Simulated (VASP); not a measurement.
# Si3Ru4: single point with PBE

Si3Ru4:

```
Si Ru
1.0
     4.24667    0.00000    0.00000
    -2.12334    3.67773    0.00000
     0.00000    0.00000    7.50930
Si Ru
3 4
Direct
  0.33333 0.66667 0.00000
  0.66667 0.33333 0.00000
  0.00000 0.00000 0.50000
  0.33333 0.66667 0.67012
  0.33333 0.66667 0.32988
  0.66667 0.33333 0.32988
  0.66667 0.33333 0.67012
```

```yaml
Program: VASP 6.6.1
Task: single point
Functional: PBE
Potentials_or_basis: VASP PAW PBE potentials, release 64 (Si, Ru_pv)
Cutoff: 500 eV
k_mesh: 4 × 4 × 3
Occupations: gaussian, width 0.2 eV
Spin: no spin polarisation
Dipole_correction: no
Further_INCAR_settings: ALGO = Normal; EDIFF = 1e-06; NBANDS = 43
```

The pressure is 0.1 GPa and the band gap on the k mesh is zero (band 34 reaches 9.29 eV, above the bottom of band 35 at 8.42 eV).

Levels at points of the mesh, in eV from the Fermi level:
| k point | band 33 | band 34 | band 35 | band 36 | band 37 | band 38 |
| --- | --- | --- | --- | --- | --- | --- |
| (0.00, 0.00, 0.00) | -0.88 | -0.88 | -0.36 | 0.37 | 0.37 | 0.84 |
| (0.50, 0.00, 0.00) | -0.64 | 0.29 | 0.52 | 0.80 | 0.80 | 0.96 |

Run time: 34 s on 1 thread of Intel(R) Xeon(R) Platinum 8259CL CPU @ 2.50GHz (Skylake/Cascade Lake), with other jobs on the host, peak memory 0.23 GiB.

Caveat: the k points lie up to 0.43 Å⁻¹ apart.
